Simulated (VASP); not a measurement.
# Te4W (I4/m) in VASP: single point with PBE

Aim: the single point of Te4W with PBE.

All numbers are computed with VASP 6.6.1; they aren't measurements. Logs are shortened: lines on timing, memory, paths and dates and some standing lists are left out, and cuts for length are marked.

**1. The cell of the first run**

It takes space group I4/m (No. 87, tetragonal). Conventional cell: a = 9.213 Å, b = 9.213 Å, c = 3.277 Å, α = 90.00°, β = 90.00°, γ = 90.00°. Te (site symmetry m) has 2 W at 2.84 Å and 6 Te at 3.28 to 3.46 Å within 3.7 Å. Within 3.7 Å of W (site symmetry 4/m) lie 8 Te at 2.84 Å and 2 W at 3.28 Å.

The cell was generated, and may not be a known phase.

**2. Single point, PBE**

Contents of INCAR:

```
PREC = Accurate
ENCUT = 500
EDIFF = 1E-6
ISMEAR = 0
SIGMA = 0.2
LREAL = False
LASPH = True
NELM = 120
ALGO = Normal
ISIF = 2
LWAVE = False
LCHARG = False
GGA = PE
NBANDS = 27
GGA_COMPAT = False
```

Contents of KPOINTS:

```
regular mesh
0
Gamma
  4 4 4
```

Contents of POSCAR:

```
Te4W
1.0
   -4.6062930718      4.6062930718      1.6385955354
    4.6062930718     -4.6062930718      1.6385955354
    4.6062930718      4.6062930718     -1.6385955354
Te W
4 1
Direct
    0.5850670670      0.7370504264      0.3221174935
    0.4149329330      0.2629495736      0.6778825065
    0.7370504264      0.4149329330      0.1519833594
    0.2629495736      0.5850670670      0.8480166406
    0.0000000000      0.0000000000      0.0000000000
```

Potentials or basis: VASP PAW PBE potentials, release 64 (Te, W_sv).

Run with:

```sh
> cat potpaw_PBE.64/Te/POTCAR potpaw_PBE.64/W_sv/POTCAR > POTCAR
> mpirun -np 1 vasp_std > vasp.out
```

OUTCAR:

```text
PREC = Accurate
   ENCUT = 500
   EDIFF = 1E-6
   ISMEAR = 0
   LREAL = False
   LASPH = True
   NELM = 120
   ISIF = 2
   GGA = PE

 ion  position               nearest neighbor table
   1  0.585  0.737  0.322-   5 2.84   5 2.84   3 3.28   4 3.28   2 3.46   2 3.46
   2  0.415  0.263  0.678-   5 2.84   5 2.84   4 3.28   3 3.28   1 3.46   1 3.46
   3  0.737  0.415  0.152-   5 2.84   5 2.84   1 3.28   2 3.28   4 3.46   4 3.46
   4  0.263  0.585  0.848-   5 2.84   5 2.84   2 3.28   1 3.28   3 3.46   3 3.46
   5  0.000  0.000  0.000-   4 2.84   3 2.84   3 2.84   4 2.84   1 2.84   2 2.84   2 2.84   1 2.84

  LATTYP: Found a body centered tetragonal cell.
 ALAT       =     9.2125861436
 C/A-ratio  =     0.3557297614

  Lattice vectors:

 A1 = (  -4.6062930718,   4.6062930718,   1.6385955354)
 A2 = (   4.6062930718,  -4.6062930718,   1.6385955354)
 A3 = (   4.6062930718,   4.6062930718,  -1.6385955354)

Analysis of symmetry for initial positions (statically):
=====================================================================
 Subroutine PRICEL returns:
 Original cell was already a primitive cell.

 Routine SETGRP: Setting up the symmetry group for a
 body centered tetragonal supercell.

 Subroutine GETGRP returns: Found  8 space group operations
 (whereof  8 operations were pure point group operations)
 out of a pool of 16 trial point group operations.

The static configuration has the point symmetry C_4h.

Analysis of symmetry for dynamics (positions and initial velocities):
=====================================================================
 Subroutine PRICEL returns:
 Original cell was already a primitive cell.

 Routine SETGRP: Setting up the symmetry group for a
 body centered tetragonal supercell.

 Subroutine GETGRP returns: Found  8 space group operations
 (whereof  8 operations were pure point group operations)
 out of a pool of 16 trial point group operations.

The dynamic configuration has the point symmetry C_4h.

 Subroutine INISYM returns: Found  8 space group operations
 (whereof  8 operations are pure point group operations),
 and found     1 'primitive' translations

----------------------------------------------------------------------------------------

                                     Primitive cell
[... 84 lines left out ...]
   ENCUT  =  500.0 eV  36.75 Ry    6.06 a.u.  12.25 12.25 12.25*2*pi/ulx,y,z
   NELM   =    120;   NELMIN=  2; NELMDL= -5     # of ELM steps
   EDIFF  = 0.1E-05   stopping-criterion for ELM
   LREAL  =      F    real-space projection
   EDIFFG = 0.1E-04   stopping-criterion for IOM
   NSW    =      0    number of steps for IOM
   IBRION =     -1    ionic relax: 0-MD 1-quasi-New 2-CG
   NFREE  =      0    steps in history (QN), initial steepest desc. (CG)
   ISIF   =      2    stress and relaxation
   ISYM   =      2    0-nonsym 1-usesym 2-fastsym
   POTIM  = 0.5000    time-step for ionic-motion
   TEBEG  =    0.0;   TEEND  =   0.0 temperature during run
   PSTRESS=    0.0 pullay stress
   NELECT =      38.0000    total number of electrons
   NUPDOWN=      -1.0000    fix difference up-down
   EMIN   =  10.00;   EMAX   =-10.00  energy-range for DOS
   EFERMI =   0.00;   METHOD = LEGACY
   ISMEAR =     0;   SIGMA  =   0.20  broadening in eV -4-tet -1-fermi 0-gaus
   EFERMI_NEDOS =   21; number of points for ismear=-14 and -15
   IALGO  =     38    algorithm
   IMIX   =      4    mixing-type and parameters
     AMIX     =   0.40;   BMIX     =  1.00
     AMIX_MAG =   1.60;   BMIX_MAG =  1.00
  volume/ion in A,a.u.               =      27.81       187.70
  Fermi-wavevector in a.u.,A,eV,Ry     =   1.062326  2.007505 15.354666  1.128536
  Thomas-Fermi vector in A             =   2.197773
   LORBIT       =      0    0 simple, 1 ext, 2 COOP (PROOUT), +10 PAW based schemes
   GGA     = PE    functional components
   LHFCALC =     F    Hartree Fock is set to
   AEXX    =    0.0000 exact exchange contribution
   IVDW    =     0    specifies the selected vdW correction
   LEPSILON=     F    determine dielectric tensor
   LRPA    =     F    only Hartree local field effects (RPA)
 non-spin polarized calculation
 Gauss-broadening in eV      SIGMA  =   0.20
  energy-cutoff  :      500.00
  volume of cell :      139.07
 maximum number of plane-waves:      3554
 NGX is ok and might be reduce to    50
   NGX = 25   NGY = 25   NGZ = 25

 number of electron      38.0000001 magnetization

 Free energy of the ion-electron system (eV)
  ---------------------------------------------------
  ext. energy  EPLUGINS =         0.00000000
  ---------------------------------------------------
  free energy    TOTEN  =       -24.35685437 eV

  energy without entropy =      -24.28303830  energy(sigma->0) =      -24.31994634

 E-fermi :   7.6348     XC(G=0): -10.0087

 val. band max:        7.6285754748   @ k =  -0.2500   0.5000   0.0000
 cond. band min:       7.6843497404   @ k =   0.5000   0.5000   0.0000
 fundamental gap:      0.0557742656
 Fermi energy:         7.6347523965

 k-point     1 :       0.0000    0.0000    0.0000
  band No.  band energies     occupation
      1     -66.6879      2.00000
      2     -30.9027      2.00000
      3     -30.9027      2.00000
      4     -30.8655      2.00000
      5      -6.3322      2.00000
      6      -4.1131      2.00000
[... 409 lines left out ...]
     26      11.5446      0.00000
     27      13.4973      0.00000

------------------------ aborting loop because EDIFF is reached ----------------------------------------

  FORCE on cell =-STRESS in cart. coord.  units (eV):
  Direction    XX          YY          ZZ          XY          YZ          ZX
  --------------------------------------------------------------------------------------
  -------------------------------------------------------------------------------------
  Total        0.6724252      0.6724252      0.2742255      0.0000001      0.0000000     -0.0000000
  in kB        7.7467518      7.7467518      3.1592471      0.0000011      0.0000000     -0.0000000
  external PRESSURE =       6.2175836 kB  Pullay stress =       0.0000000 kB

 VOLUME and BASIS-vectors are now :
 -----------------------------------------------------------------------------
  energy-cutoff  :      500.00
  volume of cell :      139.07
      direct lattice vectors                 reciprocal lattice vectors
    -4.606293072  4.606293072  1.638595535     0.000000000  0.108547153  0.305139364
     4.606293072 -4.606293072  1.638595535     0.108547153  0.000000000  0.305139364
     4.606293072  4.606293072 -1.638595535     0.108547153  0.108547153  0.000000000

 POSITION                                       TOTAL-FORCE (eV/Angst)
 -----------------------------------------------------------------------------------
      2.18385      0.78369      1.63860        -0.000737      0.002085     -0.000000
      2.42245      3.82261      0.00000         0.000737     -0.002085      0.000000
     -0.78369      2.18385      1.63860        -0.002085     -0.000737     -0.000000
      5.38998      2.42245     -0.00000         0.002085      0.000737     -0.000000
      0.00000      0.00000      0.00000         0.000000      0.000000      0.000000
 -----------------------------------------------------------------------------------
    total drift:                                0.000000      0.000000     -0.000000

  FREE ENERGIE OF THE ION-ELECTRON SYSTEM (eV)
  ---------------------------------------------------
  free  energy   TOTEN  =       -24.3568543684 eV

  energy  without entropy=      -24.2830383049  energy(sigma->0) =      -24.31994634
```

OSZICAR:

```text
N       E                     dE             d eps       ncg     rms          rms(c)
DAV:   1     0.228481687426E+03    0.22848E+03   -0.16087E+04   836   0.122E+03
DAV:   2    -0.928760527816E+01   -0.23777E+03   -0.23072E+03   896   0.265E+02
DAV:   3    -0.245216519204E+02   -0.15234E+02   -0.14946E+02   962   0.618E+01
DAV:   4    -0.248982189522E+02   -0.37657E+00   -0.37438E+00   904   0.990E+00
DAV:   5    -0.249085940109E+02   -0.10375E-01   -0.10372E-01  1019   0.178E+00    0.210E+01
DAV:   6    -0.247128946188E+02    0.19570E+00   -0.38038E+00   829   0.929E+00    0.104E+01
DAV:   7    -0.248556900711E+02   -0.14280E+00   -0.60422E+00   788   0.101E+01    0.653E+00
DAV:   8    -0.243547225685E+02    0.50097E+00   -0.19436E+00   785   0.583E+00    0.220E+00
DAV:   9    -0.243595628557E+02   -0.48403E-02   -0.83038E-02   921   0.149E+00    0.106E+00
DAV:  10    -0.243569035846E+02    0.26593E-02   -0.13260E-02   807   0.688E-01    0.201E-01
DAV:  11    -0.243568978474E+02    0.57372E-05   -0.45499E-04   967   0.115E-01    0.700E-02
DAV:  12    -0.243568563716E+02    0.41476E-04   -0.85639E-05   890   0.546E-02    0.297E-02
DAV:  13    -0.243568550193E+02    0.13523E-05   -0.20131E-05   881   0.188E-02    0.230E-02
DAV:  14    -0.243568543684E+02    0.65096E-06   -0.35445E-06   677   0.877E-03
   1 F= -.24356854E+02 E0= -.24319946E+02  d E =-.738161E-01
```

It took 90 s on 1 thread of Intel Xeon (Emerald Rapids), shared host; peak memory 0.35 GiB.

Results:

* Free energy: -24.3569 eV
* Pressure: 0.6 GPa
* Band gap on the k mesh: zero (bands 19 and 20 overlap by 1.02 eV)

Forces on the atoms (eV/Å):
```
Te  -0.001  0.002  0.000
Te   0.001 -0.002  0.000
Te  -0.002 -0.001  0.000
Te   0.002  0.001  0.000
W    0.000  0.000  0.000
```

Levels at points of the mesh, in eV from the Fermi level:
```tsv
k point	band 16	band 17	band 18	band 19	band 20	band 21	band 22	band 23
(0.00, 0.00, 0.00)	-1.34	-1.34	0.44	0.93	0.93	1.37	2.26	3.09
(0.50, 0.00, 0.00)	-2.66	-1.39	-1.04	-0.73	-0.09	0.60	1.37	1.73
(0.50, 0.50, 0.00)	-1.36	-1.14	-0.67	0.05	0.69	1.25	2.30	2.92
(0.50, 0.50, 0.50)	-1.98	-1.16	-1.16	0.26	0.66	1.13	2.00	3.20
```

Caveat: the k points lie up to 0.51 Å⁻¹ apart, too coarse for converged energies and pressures of a metal; spin-orbit coupling is left out, which moves the levels of the heavy elements.

The gap in the log of VASP goes by the Fermi energy; the results here count the filled bands.